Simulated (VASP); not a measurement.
# Al4CoRu3 (P4/mmm) in VASP: single point with PBE

Aim: the single point of Al4CoRu3 with PBE.

Program: VASP 6.6.1. These are calculated values, not measurements. Logs are shortened: lines on timing, memory, paths and dates and some standing lists are left out, and cuts for length are marked.

### 1 The cell of the first run

The structure is tetragonal, space group P4/mmm (No. 123). Conventional cell: a = 5.933 Å, b = 5.933 Å, c = 2.980 Å, α = 90.00°, β = 90.00°, γ = 90.00°. Al (site symmetry m2m) has 2 Co at 2.54 Å and 6 Ru at 2.57 to 2.61 Å and 6 Al at 2.91 to 3.02 Å within 3.4 Å. Co (site symmetry 4/mmm) has 8 Al at 2.54 Å and 4 Ru at 2.97 Å and 2 Co at 2.98 Å within 3.4 Å. Ru (site symmetry 4/mmm) has 8 Al at 2.61 Å and 6 Ru at 2.97 to 2.98 Å within 3.4 Å. Ru (site symmetry mmm) has 8 Al at 2.57 Å and 2 Co at 2.97 Å and 4 Ru at 2.97 to 2.98 Å within 3.4 Å.

### 2 Single point, PBE

Contents of POSCAR:

```
Al4CoRu3
1.0
    5.9327928902      0.0000000000      0.0000000000
    0.0000000000      5.9327928902      0.0000000000
    0.0000000000      0.0000000000      2.9801370532
Al Co Ru
4 1 3
Direct
    0.7451272479      0.7451272479      0.0000000000
    0.7451272479      0.2548727521      0.0000000000
    0.2548727521      0.7451272479      0.0000000000
    0.2548727521      0.2548727521      0.0000000000
    0.5000000000      0.5000000000      0.5000000000
    0.0000000000      0.0000000000      0.5000000000
    0.0000000000      0.5000000000      0.5000000000
    0.5000000000      0.0000000000      0.5000000000
```

Contents of INCAR.step1:

```
SYSTEM = Al4CoRu3
PREC = Accurate ; ENCUT = 520
EDIFF = 1E-6 ; ISMEAR = 0
SIGMA = 0.1 ; LREAL = .False.
LASPH = .True. ; NELM = 60
ALGO = Fast ; ISIF = 2
LWAVE = .False. ; LCHARG = .True.
LMAXMIX = 4 ; GGA = PE
NBANDS = 42
```

Contents of KPOINTS.step1:

```
Automatic mesh
0
Gamma
  6 6 12
  0 0 0
```

Contents of INCAR.step2:

```
SYSTEM = Al4CoRu3
PREC = Accurate ; ENCUT = 520
EDIFF = 1E-6 ; ISMEAR = -5
SIGMA = 0.1 ; LREAL = .False.
LASPH = .True. ; NELM = 60
ALGO = Fast ; ISIF = 2
LWAVE = .False. ; LCHARG = .False.
LMAXMIX = 4 ; GGA = PE
LORBIT = 11 ; NBANDS = 42
NEDOS = 2001 ; ICHARG = 11
```

Contents of KPOINTS.step2:

```
Automatic mesh
0
Gamma
  9 9 18
  0 0 0
```

Potentials or basis: VASP PAW PBE potentials, release 64 (Al, Co, Ru_pv).

Launch:

```
$ cat potpaw_PBE.64/Al/POTCAR potpaw_PBE.64/Co/POTCAR potpaw_PBE.64/Ru_pv/POTCAR > POTCAR
$ cp INCAR.step1 INCAR
$ cp KPOINTS.step1 KPOINTS
$ mpirun -np 1 vasp_std > vasp.out
$ cp INCAR.step2 INCAR
$ cp KPOINTS.step2 KPOINTS
$ mpirun -np 1 vasp_std > vasp.out
```

OUTCAR:

```text
SYSTEM = Al4CoRu3
   PREC = Accurate
   ENCUT = 520
   EDIFF = 1E-6
   ISMEAR = -5
   LREAL = .False.
   LASPH = .True.
   NELM = 60
   ISIF = 2
   GGA = PE
   LORBIT = 11
   ICHARG = 11

 ion  position               nearest neighbor table
   1  0.745  0.745  0.000-   5 2.54   5 2.54   8 2.57   7 2.57   7 2.57   8 2.57   6 2.61   6 2.61
                             2 2.91   3 2.91   3 3.02   2 3.02
   2  0.745  0.255  0.000-   5 2.54   5 2.54   8 2.57   7 2.57   7 2.57   8 2.57   6 2.61   6 2.61
                             1 2.91   4 2.91   4 3.02   1 3.02
   3  0.255  0.745  0.000-   5 2.54   5 2.54   8 2.57   7 2.57   7 2.57   8 2.57   6 2.61   6 2.61
                             1 2.91   4 2.91   4 3.02   1 3.02
   4  0.255  0.255  0.000-   5 2.54   5 2.54   8 2.57   7 2.57   7 2.57   8 2.57   6 2.61   6 2.61
                             2 2.91   3 2.91   3 3.02   2 3.02
   5  0.500  0.500  0.500-   1 2.54   2 2.54   3 2.54   4 2.54   1 2.54   2 2.54   3 2.54   4 2.54
                             7 2.97   8 2.97   8 2.97   7 2.97
   6  0.000  0.000  0.500-   1 2.61   2 2.61   3 2.61   4 2.61   1 2.61   2 2.61   3 2.61   4 2.61
                             7 2.97   8 2.97   7 2.97   8 2.97
   7  0.000  0.500  0.500-   1 2.57   2 2.57   3 2.57   4 2.57   1 2.57   2 2.57   3 2.57   4 2.57
                             5 2.97   6 2.97   6 2.97   5 2.97
   8  0.500  0.000  0.500-   1 2.57   2 2.57   3 2.57   4 2.57   1 2.57   2 2.57   3 2.57   4 2.57
                             5 2.97   6 2.97   5 2.97   6 2.97

  LATTYP: Found a simple tetragonal cell.
 ALAT       =     5.9327928902
 C/A-ratio  =     0.5023160438

  Lattice vectors:

 A1 = (   5.9327928902,   0.0000000000,   0.0000000000)
 A2 = (   0.0000000000,   5.9327928902,   0.0000000000)
 A3 = (   0.0000000000,   0.0000000000,   2.9801370532)

Analysis of symmetry for initial positions (statically):
=====================================================================
 Subroutine PRICEL returns:
 Original cell was already a primitive cell.

 Routine SETGRP: Setting up the symmetry group for a
 simple tetragonal supercell.

 Subroutine GETGRP returns: Found 16 space group operations
 (whereof 16 operations were pure point group operations)
 out of a pool of 16 trial point group operations.

The static configuration has the point symmetry D_4h.

Analysis of symmetry for dynamics (positions and initial velocities):
=====================================================================
 Subroutine PRICEL returns:
 Original cell was already a primitive cell.

 Routine SETGRP: Setting up the symmetry group for a
 simple tetragonal supercell.

 Subroutine GETGRP returns: Found 16 space group operations
 (whereof 16 operations were pure point group operations)
 out of a pool of 16 trial point group operations.

The dynamic configuration has the point symmetry D_4h.

 Subroutine INISYM returns: Found 16 space group operations
 (whereof 16 operations are pure point group operations),
 and found     1 'primitive' translations

----------------------------------------------------------------------------------------

                                     Primitive cell

  volume of cell :     104.8950

  direct lattice vectors                    reciprocal lattice vectors
     5.932792890  0.000000000  0.000000000     0.168554679  0.000000000  0.000000000
     0.000000000  5.932792890  0.000000000     0.000000000  0.168554679  0.000000000
     0.000000000  0.000000000  2.980137053     0.000000000  0.000000000  0.335555037

  length of vectors
     5.932792890  5.932792890  2.980137053     0.168554679  0.168554679  0.335555037

  position of ions in fractional coordinates (direct lattice)
     0.745127248  0.745127248  0.000000000
     0.745127248  0.254872752  0.000000000
     0.254872752  0.745127248  0.000000000
     0.254872752  0.254872752  0.000000000
     0.500000000  0.500000000  0.500000000
     0.000000000  0.000000000  0.500000000
     0.000000000  0.500000000  0.500000000
     0.500000000  0.000000000  0.500000000

  ion indices of the primitive-cell ions
   primitive index   ion index
                 1           1
                 2           2
                 3           3
                 4           4
                 5           5
                 6           6
                 7           7
                 8           8

----------------------------------------------------------------------------------------

 KPOINTS: Automatic mesh

Automatic generation of k-mesh.
 Grid dimensions read from file:
 generate k-points for:    9    9   18

 Generating k-lattice:

  Cartesian coordinates                     Fractional coordinates (reciprocal lattice)
     0.018728298  0.000000000  0.000000000     0.111111111  0.000000000  0.000000000
     0.000000000  0.018728298  0.000000000     0.000000000  0.111111111  0.000000000
     0.000000000  0.000000000  0.018641947     0.000000000  0.000000000  0.055555556

  Length of vectors
     0.018728298  0.018728298  0.018641947

  Shift w.r.t. Gamma in fractional coordinates (k-lattice)
     0.000000000  0.000000000  0.000000000

 TETIRR: Found   2169 inequivalent tetrahedra from     8748

 Subroutine IBZKPT returns following result:
 ===========================================

 Found    150 irreducible k-points:

 Following reciprocal coordinates:
            Coordinates               Weight
  0.000000  0.000000  0.000000      1.000000
  0.111111  0.000000  0.000000      4.000000
  0.222222  0.000000  0.000000      4.000000
  0.333333  0.000000  0.000000      4.000000
  0.444444  0.000000  0.000000      4.000000
  0.111111  0.111111  0.000000      4.000000
[... 16 lines left out ...]
  0.333333  0.111111  0.055556     16.000000
  0.444444  0.111111  0.055556     16.000000
 [... further k-points ...]
   k-points           NKPTS =    150   k-points in BZ     NKDIM =    150   number of bands    NBANDS=     42
   number of dos      NEDOS =   2001   number of ions     NIONS =      8
   total plane-waves  NPLWV =  55296
   dimension x,y,z NGX =    48 NGY =   48 NGZ =   24
   dimension x,y,z NGXF=    96 NGYF=   96 NGZF=   48
   ions per type =               4   1   3
   NGX,Y,Z   is equivalent  to a cutoff of  13.45, 13.45, 13.39 a.u.
   NGXF,Y,Z  is equivalent  to a cutoff of  26.90, 26.90, 26.78 a.u.
 SYSTEM =  Al4CoRu3
   PREC   = accura    normal or accurate (medium, high low for compatibility)
   ISTART =      0    job   : 0-new  1-cont  2-samecut
   ICHARG =     11    charge: 1-file 2-atom 10-const
   ISPIN  =      1    spin polarized calculation?
   LNONCOLLINEAR =      F non collinear calculations
   LSORBIT =      F    spin-orbit coupling
   LASPH  =      T    aspherical Exc in radial PAW
   ENCUT  =  520.0 eV  38.22 Ry    6.18 a.u.  11.03 11.03  5.54*2*pi/ulx,y,z
   NELM   =     60;   NELMIN=  2; NELMDL=  0     # of ELM steps
   EDIFF  = 0.1E-05   stopping-criterion for ELM
   LREAL  =      F    real-space projection
   EDIFFG = 0.1E-04   stopping-criterion for IOM
   NSW    =      0    number of steps for IOM
   IBRION =     -1    ionic relax: 0-MD 1-quasi-New 2-CG
   NFREE  =      0    steps in history (QN), initial steepest desc. (CG)
   ISIF   =      2    stress and relaxation
   ISYM   =      2    0-nonsym 1-usesym 2-fastsym
   POTIM  = 0.5000    time-step for ionic-motion
   TEBEG  =    0.0;   TEEND  =   0.0 temperature during run
   PSTRESS=    0.0 pullay stress
   NELECT =      63.0000    total number of electrons
   NUPDOWN=      -1.0000    fix difference up-down
   EMIN   =  10.00;   EMAX   =-10.00  energy-range for DOS
   EFERMI =   0.00;   METHOD = LEGACY
   ISMEAR =    -5;   SIGMA  =   0.10  broadening in eV -4-tet -1-fermi 0-gaus
   EFERMI_NEDOS =   21; number of points for ismear=-14 and -15
   IALGO  =     68    algorithm
   IMIX   =      4    mixing-type and parameters
     AMIX     =   0.40;   BMIX     =  1.00
     AMIX_MAG =   1.60;   BMIX_MAG =  1.00
  volume/ion in A,a.u.               =      13.11        88.48
  Fermi-wavevector in a.u.,A,eV,Ry     =   1.381243  2.610171 25.957640  1.907833
  Thomas-Fermi vector in A             =   2.506046
   LORBIT       =     11    0 simple, 1 ext, 2 COOP (PROOUT), +10 PAW based schemes
   GGA     = PE    functional components
   LHFCALC =     F    Hartree Fock is set to
   AEXX    =    0.0000 exact exchange contribution
   IVDW    =     0    specifies the selected vdW correction
   LEPSILON=     F    determine dielectric tensor
   LRPA    =     F    only Hartree local field effects (RPA)
 non-spin polarized calculation
 RMM-DIIS sequential band-by-band and
 Fermi weights with tetrahedron method with Bloechl corrections
  energy-cutoff  :      520.00
  volume of cell :      104.89
 maximum number of plane-waves:      2851
 NGX is ok and might be reduce to    48

 number of electron      62.9999982 magnetization

 Free energy of the ion-electron system (eV)
  ---------------------------------------------------
  ext. energy  EPLUGINS =         0.00000000
  ---------------------------------------------------
  free energy    TOTEN  =       -54.76753969 eV

  energy without entropy =      -54.76753969  energy(sigma->0) =      -54.76753969

 E-fermi :  10.4296     XC(G=0): -12.4261

 val. band max:       10.4571841096   @ k =   0.4444   0.1111   0.2778
 cond. band min:      10.3794548476   @ k =   0.3333   0.1111   0.3333
 fundamental gap:     -0.0777292620
 Fermi energy:        10.4295643136

 k-point     1 :       0.0000    0.0000    0.0000
  band No.  band energies     occupation
      1     -31.5481      2.00000
      2     -31.5481      2.00000
      3     -31.4343      2.00000
      4     -31.4343      2.00000
      5     -31.3416      2.00000
      6     -31.3216      2.00000
[... 34 lines left out ...]
     41      16.4904      0.00000
     42      18.1271      0.00000

 k-point     2 :       0.1111    0.0000    0.0000
  band No.  band energies     occupation
      1     -31.5480      2.00000
      2     -31.5416      2.00000
      3     -31.4344      2.00000
      4     -31.4344      2.00000
      5     -31.3413      2.00000
      6     -31.3283      2.00000
[... 34 lines left out ...]
     41      16.6275      0.00000
     42      18.1825      0.00000

 k-point     3 :       0.2222    0.0000    0.0000
  band No.  band energies     occupation
      1     -31.5477      2.00000
      2     -31.5229      2.00000
      3     -31.4346      2.00000
      4     -31.4345      2.00000
      5     -31.3474      2.00000
      6     -31.3402      2.00000
[... 34 lines left out ...]
     41      16.9827      0.00000
     42      18.1671      0.00000

 k-point     4 :       0.3333    0.0000    0.0000
  band No.  band energies     occupation
      1     -31.5474      2.00000
      2     -31.4945      2.00000
      3     -31.4351      2.00000
      4     -31.4346      2.00000
      5     -31.3758      2.00000
      6     -31.3390      2.00000
[... 844 lines left out ...]
     41      16.7929      0.00000
     42      18.2711      0.00000

 k-point    23 :       0.3333    0.1111    0.0556
  band No.  band energies     occupation
      1     -31.5401      2.00000
      2     -31.4937      2.00000
      3     -31.4350      2.00000
      4     -31.4333      2.00000
      5     -31.3754      2.00000
      6     -31.3450      2.00000
[... 34 lines left out ...]
     41      17.2245      0.00000
     42      18.0263      0.00000

 k-point    24 :       0.4444    0.1111    0.0556
  band No.  band energies     occupation
      1     -31.5399      2.00000
      2     -31.4613      2.00000
      3     -31.4371      2.00000
      4     -31.4338      2.00000
      5     -31.4057      2.00000
      6     -31.3440      2.00000
[... 34 lines left out ...]
     41      17.6445      0.00000
     42      18.0677      0.00000

 [... further k-points ...]

------------------------ aborting loop because EDIFF is reached ----------------------------------------

  FORCE on cell =-STRESS in cart. coord.  units (eV):
  Direction    XX          YY          ZZ          XY          YZ          ZX
  --------------------------------------------------------------------------------------
  -------------------------------------------------------------------------------------
  Total        0.1256905      0.1256905      0.2071882      0.0000000      0.0000000     -0.0000000
  in kB        1.9198103      1.9198103      3.1646165      0.0000000      0.0000000     -0.0000000
  external PRESSURE =       2.3347457 kB  Pullay stress =       0.0000000 kB

 VOLUME and BASIS-vectors are now :
 -----------------------------------------------------------------------------
  energy-cutoff  :      520.00
  volume of cell :      104.89
      direct lattice vectors                 reciprocal lattice vectors
     5.932792890  0.000000000  0.000000000     0.168554679  0.000000000  0.000000000
     0.000000000  5.932792890  0.000000000     0.000000000  0.168554679  0.000000000
     0.000000000  0.000000000  2.980137053     0.000000000  0.000000000  0.335555037

 POSITION                                       TOTAL-FORCE (eV/Angst)
 -----------------------------------------------------------------------------------
      4.42069      4.42069      0.00000        -0.006605     -0.006605     -0.000000
      4.42069      1.51211      0.00000        -0.006605      0.006605     -0.000000
      1.51211      4.42069      0.00000         0.006605     -0.006605      0.000000
      1.51211      1.51211      0.00000         0.006605      0.006605      0.000000
      2.96640      2.96640      1.49007         0.000000     -0.000000      0.000000
      0.00000      0.00000      1.49007         0.000000     -0.000000      0.000000
      0.00000      2.96640      1.49007         0.000000     -0.000000      0.000000
      2.96640      0.00000      1.49007         0.000000     -0.000000      0.000000
 -----------------------------------------------------------------------------------
    total drift:                                0.000000      0.000000     -0.000000

  FREE ENERGIE OF THE ION-ELECTRON SYSTEM (eV)
  ---------------------------------------------------
  free  energy   TOTEN  =       -54.7675396885 eV

  energy  without entropy=      -54.7675396885  energy(sigma->0) =      -54.76753969

 total charge

# of ion       s       p       d       tot
------------------------------------------
    1        0.391   0.414   0.000   0.805
    2        0.391   0.414   0.000   0.805
    3        0.391   0.414   0.000   0.805
    4        0.391   0.414   0.000   0.805
    5        0.409   0.444   7.451   8.304
    6        0.334   6.238   6.199  12.772
    7        0.338   6.247   6.238  12.822
    8        0.338   6.247   6.238  12.822
--------------------------------------------------
tot          2.983  20.832  26.127  49.942
```

It took 5.7 min on 1 thread of Intel Xeon 6975P-C (Granite Rapids), shared host; peak memory 0.63 GiB.

Results:

```yaml
Valence_electrons_inside_the_program's_atomic_spheres: Al 0.81; Co 8.30; Ru 12.77, 12.82 (each value once)
```

Caveat: the run has no spin polarisation; tetrahedron occupations give inexact forces and stress in metals. Spin polarisation is off, so any magnetic state and its effect on volume and gap are missing.
